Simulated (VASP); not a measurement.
# Si2C3 (I-4m2) in VASP: single point with PBE

Aim: the single point of Si2C3 with PBE.

Everything below comes from runs of VASP 6.6.1. Logs are shortened: lines on timing, memory, paths and dates and some standing lists are left out, and cuts for length are marked.

## (1) The cell of the first run

Symmetry: I-4m2, No. 119, tetragonal system. The conventional cell has a = 2.984 Å, b = 2.984 Å, c = 21.441 Å, α = 90.00°, β = 90.00°, γ = 90.00°. Si (site symmetry 2mm) has 4 C at 1.86 to 1.87 Å within 2.5 Å. Within 2.5 Å of Si (site symmetry 2mm) lie 4 C at 1.87 Å. Within 2.5 Å of C (site symmetry 2mm) lie 4 Si at 1.86 to 1.87 Å. Within 2.5 Å of C (site symmetry -4m2) lie 4 Si at 1.87 Å. C (site symmetry -4m2) has 4 C at 1.73 Å within 2.3 Å. Within 2.3 Å of C (site symmetry 2mm) lie 2 C at 1.73 Å and 2 Si at 1.87 Å.

## (2) Single point, PBE

The input, INCAR:

```
SYSTEM = Si2C3
PREC = Accurate
ENCUT = 600
EDIFF = 1E-6
ISMEAR = 0
SIGMA = 0.1
LREAL = .False.
LASPH = .True.
NELM = 120
ALGO = Normal
ISIF = 2
LWAVE = .False.
LCHARG = .False.
GGA = PE
NBANDS = 31
GGA_COMPAT = .False.
```

The input, KPOINTS:

```
regular mesh
0
Gamma
  4 4 4
  0 0 0
```

The input, POSCAR:

```
Si2C3
1.0
    0.0000000000     -2.9844958754      0.0000000000
    2.9844958754      0.0000000000      0.0000000000
   -1.4922479377      1.4922479377     10.7204327695
Si C
4 6
Direct
    0.5935468609      0.5935468609      0.1870937217
    0.1977435599      0.1977435599      0.3954871198
    0.4064531391      0.4064531391      0.8129062783
    0.8022564401      0.8022564401      0.6045128802
    0.1455157319      0.6455157319      0.2910314638
    0.3544842681      0.8544842681      0.7089685362
    0.7500000000      0.2500000000      0.5000000000
    0.0000000000      0.0000000000      0.0000000000
    0.9590344069      0.4590344069      0.9180688137
    0.5409655931      0.0409655931      0.0819311863
```

Potentials or basis: VASP PAW PBE potentials, release 64 (Si, C).

Started as:

```console
$ cat potpaw_PBE.64/Si/POTCAR potpaw_PBE.64/C/POTCAR > POTCAR
$ mpirun -np 1 vasp_std > vasp.out
```

OUTCAR:

```text
SYSTEM = Si2C3
   PREC = Accurate
   ENCUT = 600
   EDIFF = 1E-6
   ISMEAR = 0
   LREAL = .False.
   LASPH = .True.
   NELM = 120
   ISIF = 2
   GGA = PE

 ion  position               nearest neighbor table
   1  0.594  0.594  0.187-   5 1.86   5 1.86  10 1.87  10 1.87   2 3.07   2 3.07   2 3.07   2 3.07

   2  0.198  0.198  0.395-   5 1.87   5 1.87   7 1.87   7 1.87   1 3.07   1 3.07   1 3.07   1 3.07
                             4 3.08   4 3.08   4 3.08   4 3.08
   3  0.406  0.406  0.813-   6 1.86   6 1.86   9 1.87   9 1.87   4 3.07   4 3.07   4 3.07   4 3.07

   4  0.802  0.802  0.605-   6 1.87   6 1.87   7 1.87   7 1.87   3 3.07   3 3.07   3 3.07   3 3.07
                             2 3.08   2 3.08   2 3.08   2 3.08
   5  0.146  0.646  0.291-   1 1.86   1 1.86   2 1.87   2 1.87
   6  0.354  0.854  0.709-   3 1.86   3 1.86   4 1.87   4 1.87
   7  0.750  0.250  0.500-   2 1.87   4 1.87   4 1.87   2 1.87
   8  0.000  0.000  0.000-  10 1.73   9 1.73  10 1.73   9 1.73
   9  0.959  0.459  0.918-   8 1.73   8 1.73   3 1.87   3 1.87
  10  0.541  0.041  0.082-   8 1.73   8 1.73   1 1.87   1 1.87

  LATTYP: Found a body centered tetragonal cell.
 ALAT       =     2.9844958754
 C/A-ratio  =     7.1840828180

  Lattice vectors:

 A1 = (  -1.4922479377,  -1.4922479377, -10.7204327695)
 A2 = (   1.4922479377,   1.4922479377, -10.7204327695)
 A3 = (   1.4922479377,  -1.4922479377,  10.7204327695)

Analysis of symmetry for initial positions (statically):
=====================================================================
 Subroutine PRICEL returns:
 Original cell was already a primitive cell.

 Routine SETGRP: Setting up the symmetry group for a
 body centered tetragonal supercell.

 Subroutine GETGRP returns: Found  8 space group operations
 (whereof  8 operations were pure point group operations)
 out of a pool of 16 trial point group operations.

The static configuration has the point symmetry D_2d.

Analysis of symmetry for dynamics (positions and initial velocities):
=====================================================================
 Subroutine PRICEL returns:
 Original cell was already a primitive cell.

 Routine SETGRP: Setting up the symmetry group for a
 body centered tetragonal supercell.

 Subroutine GETGRP returns: Found  8 space group operations
 (whereof  8 operations were pure point group operations)
 out of a pool of 16 trial point group operations.

The dynamic configuration has the point symmetry D_2d.

 Subroutine INISYM returns: Found  8 space group operations
 (whereof  8 operations are pure point group operations),
 and found     1 'primitive' translations

----------------------------------------------------------------------------------------

                                     Primitive cell

  volume of cell :      95.4892

  direct lattice vectors                    reciprocal lattice vectors
     0.000000000 -2.984495875  0.000000000     0.000000000 -0.335064963  0.046639908
     2.984495875  0.000000000  0.000000000     0.335064963  0.000000000  0.046639908
    -1.492247938  1.492247938 10.720432770     0.000000000  0.000000000  0.093279816

  length of vectors
     2.984495875  2.984495875 10.926174380     0.338295448  0.338295448  0.093279816

  position of ions in fractional coordinates (direct lattice)
     0.593546861  0.593546861  0.187093722
     0.197743560  0.197743560  0.395487120
     0.406453139  0.406453139  0.812906278
     0.802256440  0.802256440  0.604512880
     0.145515732  0.645515732  0.291031464
     0.354484268  0.854484268  0.708968536
     0.750000000  0.250000000  0.500000000
     0.000000000  0.000000000  0.000000000
     0.959034407  0.459034407  0.918068814
     0.540965593  0.040965593  0.081931186

  ion indices of the primitive-cell ions
   primitive index   ion index
                 1           1
                 2           2
                 3           3
                 4           4
                 5           5
                 6           6
                 7           7
                 8           8
                 9           9
                10          10

----------------------------------------------------------------------------------------

 KPOINTS: regular mesh

Automatic generation of k-mesh.
 Grid dimensions read from file:
 generate k-points for:    4    4    4

 Generating k-lattice:

  Cartesian coordinates                     Fractional coordinates (reciprocal lattice)
     0.000000000 -0.083766241  0.011659977     0.250000000  0.000000000  0.000000000
     0.083766241  0.000000000  0.011659977     0.000000000  0.250000000  0.000000000
     0.000000000  0.000000000  0.023319954     0.000000000  0.000000000  0.250000000

  Length of vectors
     0.084573862  0.084573862  0.023319954

  Shift w.r.t. Gamma in fractional coordinates (k-lattice)
     0.000000000  0.000000000  0.000000000

 Subroutine IBZKPT returns following result:
 ===========================================

 Found     13 irreducible k-points:

 Following reciprocal coordinates:
            Coordinates               Weight
  0.000000  0.000000  0.000000      1.000000
  0.250000  0.000000 -0.000000      8.000000
  0.500000  0.000000 -0.000000      4.000000
  0.250000  0.250000 -0.000000      8.000000
  0.500000  0.250000 -0.000000     16.000000
 -0.250000  0.250000  0.000000      4.000000
  0.500000  0.500000 -0.000000      2.000000
  0.000000  0.000000  0.250000      2.000000
  0.250000  0.000000  0.250000      8.000000
  0.500000  0.000000  0.250000      4.000000
  0.250000  0.250000  0.250000      4.000000
  0.500000  0.500000  0.250000      2.000000
  0.000000  0.000000  0.500000      1.000000
   k-points           NKPTS =     13   k-points in BZ     NKDIM =     13   number of bands    NBANDS=     31
   number of dos      NEDOS =    301   number of ions     NIONS =     10
   total plane-waves  NPLWV =  51840
   dimension x,y,z NGX =    24 NGY =   24 NGZ =   90
   dimension x,y,z NGXF=    48 NGYF=   48 NGZF=  180
   ions per type =               4   6
   NGX,Y,Z   is equivalent  to a cutoff of  13.37, 13.37, 13.69 a.u.
   NGXF,Y,Z  is equivalent  to a cutoff of  26.74, 26.74, 27.39 a.u.
 SYSTEM =  Si2C3
   PREC   = accura    normal or accurate (medium, high low for compatibility)
   ISTART =      0    job   : 0-new  1-cont  2-samecut
   ICHARG =      2    charge: 1-file 2-atom 10-const
   ISPIN  =      1    spin polarized calculation?
   LNONCOLLINEAR =      F non collinear calculations
   LSORBIT =      F    spin-orbit coupling
   LASPH  =      T    aspherical Exc in radial PAW
   ENCUT  =  600.0 eV  44.10 Ry    6.64 a.u.   5.96  5.96 21.82*2*pi/ulx,y,z
   NELM   =    120;   NELMIN=  2; NELMDL= -5     # of ELM steps
   EDIFF  = 0.1E-05   stopping-criterion for ELM
   LREAL  =      F    real-space projection
   EDIFFG = 0.1E-04   stopping-criterion for IOM
   NSW    =      0    number of steps for IOM
   IBRION =     -1    ionic relax: 0-MD 1-quasi-New 2-CG
   NFREE  =      0    steps in history (QN), initial steepest desc. (CG)
   ISIF   =      2    stress and relaxation
   ISYM   =      2    0-nonsym 1-usesym 2-fastsym
   POTIM  = 0.5000    time-step for ionic-motion
   TEBEG  =    0.0;   TEEND  =   0.0 temperature during run
   PSTRESS=    0.0 pullay stress
   NELECT =      40.0000    total number of electrons
   NUPDOWN=      -1.0000    fix difference up-down
   EMIN   =  10.00;   EMAX   =-10.00  energy-range for DOS
   EFERMI =   0.00;   METHOD = LEGACY
   ISMEAR =     0;   SIGMA  =   0.10  broadening in eV -4-tet -1-fermi 0-gaus
   EFERMI_NEDOS =   21; number of points for ismear=-14 and -15
   IALGO  =     38    algorithm
   IMIX   =      4    mixing-type and parameters
     AMIX     =   0.40;   BMIX     =  1.00
     AMIX_MAG =   1.60;   BMIX_MAG =  1.00
  volume/ion in A,a.u.               =       9.55        64.44
  Fermi-wavevector in a.u.,A,eV,Ry     =   1.224927  2.314776 20.414796  1.500445
  Thomas-Fermi vector in A             =   2.359983
   LORBIT       =      0    0 simple, 1 ext, 2 COOP (PROOUT), +10 PAW based schemes
   GGA     = PE    functional components
   LHFCALC =     F    Hartree Fock is set to
   AEXX    =    0.0000 exact exchange contribution
   IVDW    =     0    specifies the selected vdW correction
   LEPSILON=     F    determine dielectric tensor
   LRPA    =     F    only Hartree local field effects (RPA)
 non-spin polarized calculation
 Gauss-broadening in eV      SIGMA  =   0.10
  energy-cutoff  :      600.00
  volume of cell :       95.49
 maximum number of plane-waves:      3220
   NGX = 11   NGY = 11   NGZ = 43

 number of electron      40.0000004 magnetization

 Free energy of the ion-electron system (eV)
  ---------------------------------------------------
  ext. energy  EPLUGINS =         0.00000000
  ---------------------------------------------------
  free energy    TOTEN  =       -75.37973665 eV

  energy without entropy =      -75.37973665  energy(sigma->0) =      -75.37973665

 E-fermi :   8.8906     XC(G=0): -11.5440

 val. band max:        8.4240634609   @ k =   0.0000   0.0000   0.0000
 cond. band min:       9.5764911897   @ k =   0.5000   0.5000  -0.0000
 fundamental gap:      1.1524277288
 Fermi energy:         8.8905891898

 k-point     1 :       0.0000    0.0000    0.0000
  band No.  band energies     occupation
      1      -8.2593      2.00000
      2      -7.0903      2.00000
      3      -6.6131      2.00000
      4      -4.1353      2.00000
      5      -3.5926      2.00000
      6       0.9261      2.00000
[... 23 lines left out ...]
     30      15.0902      0.00000
     31      15.5103      0.00000

 k-point     2 :       0.2500    0.0000   -0.0000
  band No.  band energies     occupation
      1      -7.4438      2.00000
      2      -6.3416      2.00000
      3      -5.6965      2.00000
      4      -3.7983      2.00000
      5      -2.9780      2.00000
      6      -0.1248      2.00000
[... 23 lines left out ...]
     30      16.2754      0.00000
     31      16.5038      0.00000

 k-point     3 :       0.5000    0.0000   -0.0000
  band No.  band energies     occupation
      1      -5.6866      2.00000
      2      -4.5327      2.00000
      3      -4.2796      2.00000
      4      -4.2122      2.00000
      5      -3.9711      2.00000
      6      -1.0788      2.00000
[... 23 lines left out ...]
     30      16.1181      0.00000
     31      16.2780      0.00000

 k-point     4 :       0.2500    0.2500   -0.0000
  band No.  band energies     occupation
      1      -6.6364      2.00000
      2      -5.6305      2.00000
      3      -4.7180      2.00000
      4      -3.4789      2.00000
      5      -2.3617      2.00000
      6      -0.1727      2.00000
[... 23 lines left out ...]
     30      16.5231      0.00000
     31      17.1157      0.00000

 k-point     5 :       0.5000    0.2500   -0.0000
  band No.  band energies     occupation
      1      -4.9217      2.00000
      2      -3.7831      2.00000
      3      -3.5541      2.00000
      4      -3.4604      2.00000
      5      -3.2836      2.00000
      6      -0.7246      2.00000
[... 23 lines left out ...]
     30      16.5235      0.00000
     31      16.7954      0.00000
[... 168 lines left out ...]
     30      15.9449      0.00000
     31      16.1866      0.00000

 k-point    11 :       0.2500    0.2500    0.2500
  band No.  band energies     occupation
      1      -6.6196      2.00000
      2      -5.7349      2.00000
      3      -4.3723      2.00000
      4      -3.8834      2.00000
      5      -2.1866      2.00000
      6      -0.2212      2.00000
[... 23 lines left out ...]
     30      16.4067      0.00000
     31      17.1159      0.00000

 k-point    12 :       0.5000    0.5000    0.2500
  band No.  band energies     occupation
      1      -2.9898      2.00000
      2      -2.5069      2.00000
      3      -2.5041      2.00000
      4      -2.2397      2.00000
      5      -2.2236      2.00000
      6      -2.1423      2.00000
[... 23 lines left out ...]
     30      16.9993      0.00000
     31      17.5278      0.00000

 k-point    13 :       0.0000    0.0000    0.5000
  band No.  band energies     occupation
      1      -8.2096      2.00000
      2      -7.4237      2.00000
      3      -5.8214      2.00000
      4      -5.3099      2.00000
      5      -2.4887      2.00000
      6      -0.5068      2.00000
[... 23 lines left out ...]
     30      15.0806      0.00000
     31      15.5508      0.00000

------------------------ aborting loop because EDIFF is reached ----------------------------------------

  FORCE on cell =-STRESS in cart. coord.  units (eV):
  Direction    XX          YY          ZZ          XY          YZ          ZX
  --------------------------------------------------------------------------------------
  -------------------------------------------------------------------------------------
  Total        0.3510614      0.3510614     -0.7216478      0.0000000     -0.0000000      0.0000000
  in kB        5.8903268      5.8903268    -12.1082565      0.0000000     -0.0000000      0.0000000
  external PRESSURE =      -0.1092010 kB  Pullay stress =       0.0000000 kB

 VOLUME and BASIS-vectors are now :
 -----------------------------------------------------------------------------
  energy-cutoff  :      600.00
  volume of cell :       95.49
      direct lattice vectors                 reciprocal lattice vectors
     0.000000000 -2.984495875  0.000000000     0.000000000 -0.335064963  0.046639908
     2.984495875  0.000000000  0.000000000     0.335064963  0.000000000  0.046639908
    -1.492247938  1.492247938 10.720432770     0.000000000  0.000000000  0.093279816

 POSITION                                       TOTAL-FORCE (eV/Angst)
 -----------------------------------------------------------------------------------
      1.49225     -1.49225      2.00573        -0.000000     -0.000000      0.001888
     -0.00000      0.00000      4.23979        -0.000000     -0.000000     -0.003143
     -0.00000      0.00000      8.71471        -0.000000     -0.000000     -0.001888
      1.49225     -1.49225      6.48064        -0.000000     -0.000000      0.003143
      1.49225      0.00000      3.11998        -0.000000      0.000000     -0.008828
      1.49225     -0.00000      7.60045         0.000000     -0.000000      0.008828
      0.00000     -1.49225      5.36022        -0.000000     -0.000000      0.000000
      0.00000      0.00000      0.00000        -0.000000     -0.000000      0.000000
      0.00000     -1.49225      9.84209         0.000000     -0.000000     -0.031269
     -0.00000     -1.49225      0.87834        -0.000000      0.000000      0.031269
 -----------------------------------------------------------------------------------
    total drift:                                0.000002      0.000002      0.000000

  FREE ENERGIE OF THE ION-ELECTRON SYSTEM (eV)
  ---------------------------------------------------
  free  energy   TOTEN  =       -75.3797366466 eV

  energy  without entropy=      -75.3797366466  energy(sigma->0) =      -75.37973665
```

Wall time 52 s (1 thread of Intel Xeon 8481C, shared host); peak memory 0.22 GiB.

Results:

```yaml
Free_energy: -75.3797 eV
Pressure: 0.0 GPa
Largest_force: 0.031 eV/Å
Band_gap_on_the_k_mesh: 1.15 eV (least direct gap 1.57 eV)
```

Forces on the atoms (eV/Å):
```
Si   0.000  0.000  0.002
Si   0.000  0.000 -0.003
Si   0.000  0.000 -0.002
Si   0.000  0.000  0.003
C    0.000  0.000 -0.009
C    0.000  0.000  0.009
C    0.000  0.000  0.000
C    0.000  0.000  0.000
C    0.000  0.000 -0.031
C    0.000  0.000  0.031
```

Stress tensor (GPa, compression positive):
```
 0.59  0.00  0.00
 0.00  0.59  0.00
 0.00  0.00 -1.21
```

Caveat: the k points lie up to 0.53 Å⁻¹ apart.
